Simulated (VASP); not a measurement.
A run of VASP 6.6.1 is set up as follows.

POSCAR

```
ZnAu
1.0
    3.1662052700      0.0000000000      0.0000000000
    0.0000000000      3.1662052700      0.0000000000
    0.0000000000      0.0000000000      3.1662052700
Au Zn
1 1
Direct
    0.0000000000      0.0000000000      0.0000000000
    0.5000000000      0.5000000000      0.5000000000
```

Contents of INCAR.step1:

```
  PREC = Accurate
  ENCUT = 550
  ISMEAR = -1
  SIGMA = 0.1
  LREAL = F
  LASPH = T
  NELM = 200
  LMAXMIX = 4
  LDAU = T
  LDAUTYPE = 2
  LDAUL = 2 -1
  LDAUU = 2 0
  LDAUJ = 0 0
  GGA = PE
  ALGO = Normal
  EDIFF = 1E-5
  LWAVE = T
  LCHARG = F
  GGA_COMPAT = F
  IBRION = 2
  ISIF = 3
  EDIFFG = -0.005
  NELMIN = 4
  NSW = 100
```

INCAR.step2

```
  PREC = Accurate
  ENCUT = 550
  EDIFF = 1E-7
  ISMEAR = -1
  SIGMA = 0.1
  LREAL = F
  LASPH = T
  NELM = 200
  ALGO = Normal
  ISIF = 3
  LWAVE = F
  LCHARG = F
  LMAXMIX = 4
  LDAU = T
  LDAUTYPE = 2
  LDAUL = 2 -1
  LDAUU = 2 0
  LDAUJ = 0 0
  LDAUPRINT = 1
  METAGGA = R2SCAN
  LMIXTAU = T
  IVDW = 12
  VDW_S6 = 1.0
  VDW_S8 = 0.78981345
  VDW_A1 = 0.49484001
  VDW_A2 = 5.73083694
  IBRION = 2
  NSW = 60
  EDIFFG = -0.01
  ISTART = 1
  GGA_COMPAT = F
  NELMIN = 4
```

File KPOINTS:

```
Automatic mesh
0
Gamma
  6 6 6
```

Potentials or basis: VASP PAW PBE potentials, release 64 (Au, Zn).

Run with:

```console
$ cat potpaw_PBE.64/Au/POTCAR potpaw_PBE.64/Zn/POTCAR > POTCAR
$ cp INCAR.step1 INCAR
$ mpirun -np 1 vasp_std > vasp.out
$ cp INCAR.step2 INCAR
$ mpirun -np 1 vasp_std > vasp.out
```

Problem. What does it give for the relaxed volume?

Solution. 15.29 Å³/atom.

Problem. Estimate the space group after relaxing (to 0.1 Å).

Solution. Pm-3m (No. 221).

Problem. What does it give for the dispersion energy per atom?

Solution. -0.264 eV.

Eigenvalues of the final occupation matrices:
```tsv
site	spin	trace	eigenvalues
site 1 d	1	4.43	0.88 0.88 0.88 0.90 0.90
site 1 d	2	4.43	0.88 0.88 0.88 0.90 0.90
```

Caveat: the PAW data sets were made with another functional, which shifts forces and pressure a little; spin-orbit coupling is left out, which moves the levels of the heavy elements; U without spin polarisation on a metal has little footing; the U is typed as a test and isn't derived for this compound.

Cost: the r2SCAN+D3(BJ)+U cell relaxation behind this (2 atoms in its input) took 3.8 min (wall time) on one MPI rank of Intel Xeon 8481C. The host was shared with other jobs.
